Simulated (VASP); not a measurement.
# TiTeS4 (F-43m) in VASP: a series of runs

TiTeS4 is run at these levels: PBE; tasks: single point, relaxation of cell and atoms.

Everything below comes from runs of VASP 6.6.1. Logs are shortened: lines on timing, memory, paths and dates and some standing lists are left out, and cuts for length are marked.

### Step 1. The cell of the first run

The structure is cubic, space group F-43m (No. 216). Conventional cell: a = 7.575 Å, b = 7.575 Å, c = 7.575 Å, α = 90.00°, β = 90.00°, γ = 90.00°. Ti (site symmetry -43m) has 12 S at 3.14 Å and 4 Te at 3.28 Å within 4.1 Å. Within 4.1 Å of Te (site symmetry -43m) lie 12 S at 3.14 Å and 4 Ti at 3.28 Å. S (site symmetry 3m) has 6 S at 2.64 to 2.72 Å and 3 Ti at 3.14 Å and 3 Te at 3.14 Å within 3.5 Å.

### Step 2. Single point, PBE, collinear spin

File INCAR:

```
SYSTEM = TiTeS4
  ALGO = Normal
  EDIFF = 1E-6
  ENCUT = 520
  GGA = PE
  ISIF = 2
  ISMEAR = 0
  ISPIN = 2
  LASPH = .TRUE.
  LCHARG = .FALSE.
  LMAXMIX = 4
  LORBIT = 11
  LREAL = .FALSE.
  LWAVE = .FALSE.
  MAGMOM = 0.89 -0.17 0 0 0 0
  NBANDS = 34
  NELM = 150
  PREC = Accurate
  SIGMA = 0.1
```

File KPOINTS:

```
k-points
0
G
  4 4 4
  0 0 0
```

File POSCAR:

```
TiTeS4
1.0
    0.0000000000      3.7877084325      3.7877084325
    3.7877084325      0.0000000000      3.7877084325
    3.7877084325      3.7877084325      0.0000000000
Ti Te S
1 1 4
Direct
    0.7500000000      0.7500000000      0.7500000000
    0.0000000000      0.0000000000      0.0000000000
    0.3767441562      0.8697675313      0.3767441562
    0.3767441562      0.3767441562      0.8697675313
    0.3767441562      0.3767441562      0.3767441562
    0.8697675313      0.3767441562      0.3767441562
```

Potentials or basis: VASP PAW PBE potentials, release 64 (Ti_sv, Te, S).

Launch:

```
$ cat potpaw_PBE.64/Ti_sv/POTCAR potpaw_PBE.64/Te/POTCAR potpaw_PBE.64/S/POTCAR > POTCAR
$ mpirun -np 1 vasp_std > vasp.out
```

OUTCAR:

```text
SYSTEM = TiTeS4
   EDIFF = 1E-6
   ENCUT = 520
   GGA = PE
   ISIF = 2
   ISMEAR = 0
   ISPIN = 2
   LASPH = .TRUE.
   LORBIT = 11
   LREAL = .FALSE.
   NELM = 150
   PREC = Accurate

 ion  position               nearest neighbor table
   1  0.750  0.750  0.750-   2 3.28   2 3.28   2 3.28   2 3.28
   2  0.000  0.000  0.000-   3 3.14   4 3.14   6 3.14   5 3.14   5 3.14   5 3.14   4 3.14   3 3.14
                             6 3.14   3 3.14   4 3.14   6 3.14   1 3.28   1 3.28   1 3.28   1 3.28
   3  0.377  0.870  0.377-   4 2.64   5 2.64   6 2.64   4 2.72   5 2.72   6 2.72   2 3.14   2 3.14
                             2 3.14
   4  0.377  0.377  0.870-   3 2.64   5 2.64   6 2.64   5 2.72   3 2.72   6 2.72   2 3.14   2 3.14
                             2 3.14
   5  0.377  0.377  0.377-   3 2.64   4 2.64   6 2.64   4 2.72   3 2.72   6 2.72   2 3.14   2 3.14
                             2 3.14
   6  0.870  0.377  0.377-   3 2.64   4 2.64   5 2.64   5 2.72   4 2.72   3 2.72   2 3.14   2 3.14
                             2 3.14

  LATTYP: Found a face centered cubic cell.
 ALAT       =     7.5754168650

  Lattice vectors:

 A1 = (   0.0000000000,   3.7877084325,   3.7877084325)
 A2 = (   3.7877084325,   0.0000000000,   3.7877084325)
 A3 = (   3.7877084325,   3.7877084325,   0.0000000000)

Analysis of symmetry for initial positions (statically):
=====================================================================
 Subroutine PRICEL returns:
 Original cell was already a primitive cell.

 Routine SETGRP: Setting up the symmetry group for a
 face centered cubic supercell.

 Subroutine GETGRP returns: Found 24 space group operations
 (whereof 24 operations were pure point group operations)
 out of a pool of 48 trial point group operations.

The static configuration has the point symmetry T_d .

Analysis of symmetry for dynamics (positions and initial velocities):
=====================================================================
 Subroutine PRICEL returns:
 Original cell was already a primitive cell.

 Routine SETGRP: Setting up the symmetry group for a
 face centered cubic supercell.

 Subroutine GETGRP returns: Found 24 space group operations
 (whereof 24 operations were pure point group operations)
 out of a pool of 48 trial point group operations.

The dynamic configuration has the point symmetry T_d .

Analysis of structural, dynamic, and magnetic symmetry:
=====================================================================
 Subroutine PRICEL returns:
 Original cell was already a primitive cell.

 Routine SETGRP: Setting up the symmetry group for a
 face centered cubic supercell.

 Subroutine GETGRP returns: Found 24 space group operations
 (whereof 24 operations were pure point group operations)
 out of a pool of 48 trial point group operations.

The overall configuration has the point symmetry T_d .

 Subroutine INISYM returns: Found 24 space group operations
 (whereof 24 operations are pure point group operations),
 and found     1 'primitive' translations

----------------------------------------------------------------------------------------

                                     Primitive cell

  volume of cell :     108.6825

  direct lattice vectors                    reciprocal lattice vectors
     0.000000000  3.787708433  3.787708433    -0.132005937  0.132005937  0.132005937
     3.787708433  0.000000000  3.787708433     0.132005937 -0.132005937  0.132005937
     3.787708433  3.787708433  0.000000000     0.132005937  0.132005937 -0.132005937

  length of vectors
     5.356628636  5.356628636  5.356628636     0.228640989  0.228640989  0.228640989

  position of ions in fractional coordinates (direct lattice)
     0.750000000  0.750000000  0.750000000
     0.000000000  0.000000000  0.000000000
     0.376744156  0.869767531  0.376744156
     0.376744156  0.376744156  0.869767531
     0.376744156  0.376744156  0.376744156
     0.869767531  0.376744156  0.376744156

  ion indices of the primitive-cell ions
   primitive index   ion index
                 1           1
[... 38 lines left out ...]
  0.500000  0.250000  0.000000     24.000000
 -0.250000  0.250000  0.000000     12.000000
  0.500000  0.500000  0.000000      3.000000
 -0.250000  0.500000  0.250000      6.000000
   k-points           NKPTS =      8   k-points in BZ     NKDIM =      8   number of bands    NBANDS=     34
   number of dos      NEDOS =    301   number of ions     NIONS =      6
   total plane-waves  NPLWV =  64000
   dimension x,y,z NGX =    40 NGY =   40 NGZ =   40
   dimension x,y,z NGXF=    80 NGYF=   80 NGZF=   80
   ions per type =               1   1   4
   NGX,Y,Z   is equivalent  to a cutoff of  12.41, 12.41, 12.41 a.u.
   NGXF,Y,Z  is equivalent  to a cutoff of  24.83, 24.83, 24.83 a.u.
 SYSTEM =  TiTeS4
   PREC   = accura    normal or accurate (medium, high low for compatibility)
   ISTART =      0    job   : 0-new  1-cont  2-samecut
   ICHARG =      2    charge: 1-file 2-atom 10-const
   ISPIN  =      2    spin polarized calculation?
   LNONCOLLINEAR =      F non collinear calculations
   LSORBIT =      F    spin-orbit coupling
   LASPH  =      T    aspherical Exc in radial PAW
   ENCUT  =  520.0 eV  38.22 Ry    6.18 a.u.   9.96  9.96  9.96*2*pi/ulx,y,z
   NELM   =    150;   NELMIN=  2; NELMDL= -5     # of ELM steps
   EDIFF  = 0.1E-05   stopping-criterion for ELM
   LREAL  =      F    real-space projection
   EDIFFG = 0.1E-04   stopping-criterion for IOM
   NSW    =      0    number of steps for IOM
   IBRION =     -1    ionic relax: 0-MD 1-quasi-New 2-CG
   NFREE  =      0    steps in history (QN), initial steepest desc. (CG)
   ISIF   =      2    stress and relaxation
   ISYM   =      2    0-nonsym 1-usesym 2-fastsym
   POTIM  = 0.5000    time-step for ionic-motion
   TEBEG  =    0.0;   TEEND  =   0.0 temperature during run
   PSTRESS=    0.0 pullay stress
   NELECT =      42.0000    total number of electrons
   NUPDOWN=      -1.0000    fix difference up-down
   EMIN   =  10.00;   EMAX   =-10.00  energy-range for DOS
   EFERMI =   0.00;   METHOD = LEGACY
   ISMEAR =     0;   SIGMA  =   0.10  broadening in eV -4-tet -1-fermi 0-gaus
   EFERMI_NEDOS =   21; number of points for ismear=-14 and -15
   IALGO  =     38    algorithm
   IMIX   =      4    mixing-type and parameters
     AMIX     =   0.40;   BMIX     =  1.00
     AMIX_MAG =   1.60;   BMIX_MAG =  1.00
  volume/ion in A,a.u.               =      18.11       122.24
  Fermi-wavevector in a.u.,A,eV,Ry     =   1.192444  2.253393 19.346438  1.421923
  Thomas-Fermi vector in A             =   2.328482
   LORBIT       =     11    0 simple, 1 ext, 2 COOP (PROOUT), +10 PAW based schemes
   GGA     = PE    functional components
   LHFCALC =     F    Hartree Fock is set to
   AEXX    =    0.0000 exact exchange contribution
   IVDW    =     0    specifies the selected vdW correction
   LEPSILON=     F    determine dielectric tensor
   LRPA    =     F    only Hartree local field effects (RPA)
 spin polarized calculation
 Gauss-broadening in eV      SIGMA  =   0.10
  energy-cutoff  :      520.00
  volume of cell :      108.68
 maximum number of plane-waves:      2954
   NGX = 19   NGY = 19   NGZ = 19

 number of electron      42.0000003 magnetization       0.0014263

 number of electron      42.0000003 magnetization      -0.0020923

 Free energy of the ion-electron system (eV)
  ---------------------------------------------------
  ext. energy  EPLUGINS =         0.00000000
  ---------------------------------------------------
  free energy    TOTEN  =       -23.10984629 eV

  energy without entropy =      -23.07916914  energy(sigma->0) =      -23.09450772

 E-fermi :   8.1350     XC(G=0): -10.9292

 val. band max:        8.0003781190   @ k =   0.2500   0.0000   0.0000
 cond. band min:       8.1488729788   @ k =   0.5000   0.0000   0.0000
 fundamental gap:      0.1484948598
 Fermi energy:         8.1350420317

 spin component 1

 k-point     1 :       0.0000    0.0000    0.0000
  band No.  band energies     occupation
      1     -49.9146      1.00000
      2     -26.1386      1.00000
      3     -26.1386      1.00000
      4     -26.1386      1.00000
      5      -8.2237      1.00000
      6      -3.6569      1.00000
[... 277 lines left out ...]
     32      14.8927      0.00000
     33      15.8176      0.00000
 Fermi energy:         8.1350420317

 spin component 2

 k-point     1 :       0.0000    0.0000    0.0000
  band No.  band energies     occupation
      1     -49.9176      1.00000
      2     -26.1416      1.00000
      3     -26.1416      1.00000
      4     -26.1416      1.00000
      5      -8.2235      1.00000
      6      -3.6566      1.00000
[... 277 lines left out ...]
     32      14.8922      0.00000
     33      15.8170      0.00000
 [bands above 33 left out]

------------------------ aborting loop because EDIFF is reached ----------------------------------------

  FORCE on cell =-STRESS in cart. coord.  units (eV):
  Direction    XX          YY          ZZ          XY          YZ          ZX
  --------------------------------------------------------------------------------------
  -------------------------------------------------------------------------------------
  Total       -0.2074168     -0.2074168     -0.2074168      0.0000000     -0.0000000     -0.0000000
  in kB       -3.0576998     -3.0576998     -3.0576998      0.0000000     -0.0000000     -0.0000000
  external PRESSURE =      -3.0576998 kB  Pullay stress =       0.0000000 kB

 VOLUME and BASIS-vectors are now :
 -----------------------------------------------------------------------------
  energy-cutoff  :      520.00
  volume of cell :      108.68
      direct lattice vectors                 reciprocal lattice vectors
     0.000000000  3.787708433  3.787708433    -0.132005937  0.132005937  0.132005937
     3.787708433  0.000000000  3.787708433     0.132005937 -0.132005937  0.132005937
     3.787708433  3.787708433  0.000000000     0.132005937  0.132005937 -0.132005937

 POSITION                                       TOTAL-FORCE (eV/Angst)
 -----------------------------------------------------------------------------------
      5.68156      5.68156      5.68156         0.000000      0.000000     -0.000000
      0.00000      0.00000      0.00000         0.000000      0.000000     -0.000000
      4.72142      2.85399      4.72142        -0.035973      0.035973     -0.035973
      4.72142      4.72142      2.85399        -0.035973     -0.035973      0.035973
      2.85399      2.85399      2.85399         0.035973      0.035973      0.035973
      2.85399      4.72142      4.72142         0.035973     -0.035973     -0.035973
 -----------------------------------------------------------------------------------
    total drift:                                0.000001      0.000001      0.000001

  FREE ENERGIE OF THE ION-ELECTRON SYSTEM (eV)
  ---------------------------------------------------
  free  energy   TOTEN  =       -23.1098462945 eV

  energy  without entropy=      -23.0791691393  energy(sigma->0) =      -23.09450772

 total charge

# of ion       s       p       d       tot
------------------------------------------
    1        2.096   6.004   1.804   9.904
    2        1.435   1.769   0.057   3.261
    3        1.435   2.095   0.000   3.530
    4        1.435   2.095   0.000   3.530
    5        1.435   2.095   0.000   3.530
    6        1.435   2.095   0.000   3.530
--------------------------------------------------
tot          9.271  16.153   1.861  27.285

 magnetization (x)

# of ion       s       p       d       tot
------------------------------------------
    1       -0.000  -0.000  -0.003  -0.003
    2        0.000   0.000   0.000   0.000
    3        0.000   0.000   0.000   0.000
    4        0.000   0.000   0.000   0.000
    5        0.000   0.000   0.000   0.000
    6        0.000   0.000   0.000   0.000
--------------------------------------------------
tot         -0.000   0.001  -0.003  -0.002
```

It took 34 s on 1 thread of AMD EPYC 9R45 (Zen 5), shared host; peak memory 0.27 GiB.

Results:

```yaml
Free_energy: -23.1098 eV
Pressure: -0.3 GPa
Largest_force: 0.062 eV/Å
Band_gap_on_the_k_mesh: zero (filled and empty bands overlap)
Net_moment: 0.00 μB per cell
Valence_electrons_inside_the_program's_atomic_spheres: Ti 9.90; Te 3.26; S 3.53
```

Forces on the atoms (eV/Å):
```
Ti   0.000  0.000  0.000
Te   0.000  0.000  0.000
S   -0.036  0.036 -0.036
S   -0.036 -0.036  0.036
S    0.036  0.036  0.036
S    0.036 -0.036 -0.036
```

Caveat: spin-orbit coupling is left out, which moves the levels of the heavy elements.

### Step 3. Relaxation of cell and atoms, PBE, collinear spin

This run uses another cell than the first one, of 20.71 Å³/atom.

File INCAR:

```
SYSTEM = TiTeS4
PREC = Accurate ; ENCUT = 600
EDIFF = 1E-6 ; ISMEAR = 0
SIGMA = 0.1 ; LREAL = .FALSE.
LASPH = .TRUE. ; NELM = 150
ALGO = Normal ; ISIF = 3
LWAVE = .FALSE. ; LCHARG = .FALSE.
ISPIN = 2 ; MAGMOM = 0.89 -0.17 0 0 0 0
LORBIT = 11 ; LMAXMIX = 4
GGA = PE ; IBRION = 2
NSW = 90 ; EDIFFG = -0.04
```

File KPOINTS:

```
regular mesh
0
G
  4 4 4
  0 0 0
```

File POSCAR:

```
TiTeS4
1.0
    0.0000000000      3.9609155954      3.9609155954
    3.9609155954      0.0000000000      3.9609155954
    3.9609155954      3.9609155954      0.0000000000
Ti Te S
1 1 4
Direct
    0.7500000000      0.7500000000      0.7500000000
    0.0000000000      0.0000000000      0.0000000000
    0.3750000000      0.8750000000      0.3750000000
    0.3750000000      0.3750000000      0.8750000000
    0.3750000000      0.3750000000      0.3750000000
    0.8750000000      0.3750000000      0.3750000000
```

Potentials or basis: VASP PAW PBE potentials, release 64 (Ti_sv, Te, S).

Launch:

```
$ cat potpaw_PBE.64/Ti_sv/POTCAR potpaw_PBE.64/Te/POTCAR potpaw_PBE.64/S/POTCAR > POTCAR
$ mpirun -np 1 vasp_std > vasp.out
```

It took 3.6 min on 1 thread of AMD EPYC 9R45 (Zen 5), shared host; peak memory 0.41 GiB.

The run converged. Its results:

```
Free energy                                           : -23.1133 eV
Relaxed volume                                        : 18.07 Å³/atom
Relaxed cell                                          : a = 5.353 Å, b = 5.353 Å, c = 5.353 Å, α = 60.00°, β = 60.00°, γ = 60.00°
Space group after relaxing (to 0.1 Å)                 : F-43m (No. 216)
Energy gained by relaxing                             : 76.7 meV/atom
Ionic steps                                           : 6
Pressure after relaxing                               : -0.1 GPa
Band gap on the k mesh                                : zero (filled and empty bands overlap)
Net moment                                            : 0.00 μB per cell
Valence electrons inside the program's atomic spheres : Ti 9.91; Te 3.26; S 3.53
```

Step by step:
```
step  energy change (eV)  largest force (eV/Å)  pressure (GPa)  volume (Å³)
   1              0.0000                0.1960           -7.91       124.28
   2             -0.4477                0.1812            1.08       106.79
   3             -0.4519                0.1853            0.09       108.13
   4             -0.4518                0.1861           -0.14       108.44
   5             -0.4569                0.1119           -0.14       108.44
   6             -0.4600                0.0056           -0.11       108.44
```

Final structure:
```
CELL_PARAMETERS angstrom
0.00000 3.78492 3.78492
3.78492 0.00000 3.78492
3.78492 3.78492 0.00000
ATOMIC_POSITIONS crystal
Ti 0.75000 0.75000 0.75000
Te 0.00000 0.00000 0.00000
S 0.37727 0.86818 0.37727
S 0.37727 0.37727 0.86818
S 0.37727 0.37727 0.37727
S 0.86818 0.37727 0.37727
```

Levels at points of the mesh, in eV from the Fermi level:
Spin up:
```tsv
k point	band 18	band 19	band 20	band 21	band 22	band 23
(0.00, 0.00, 0.00)	-1.83	0.88	0.88	0.88	1.05	1.05
(0.50, 0.00, 0.00)	-2.61	-0.72	0.01	0.01	0.41	0.78
(0.50, 0.50, 0.00)	-2.58	-2.29	-0.63	-0.59	-0.59	0.62
```
Spin down:
```csv
k point,band 16,band 17,band 18,band 19,band 20,band 21,band 22,band 23,band 24,band 25
"(0.00, 0.00, 0.00)",-1.83,-1.83,-1.83,0.88,0.88,0.88,1.05,1.05,1.05,1.07
"(0.50, 0.00, 0.00)",-2.77,-2.61,-2.61,-0.72,0.01,0.01,0.41,0.78,0.78,1.28
"(0.50, 0.50, 0.00)",-2.77,-2.73,-2.58,-2.29,-0.63,-0.59,-0.59,0.62,1.13,1.32
```

Caveat: spin-orbit coupling is left out, which moves the levels of the heavy elements.

The gap in the log of VASP goes by the Fermi energy; the results here count the filled bands.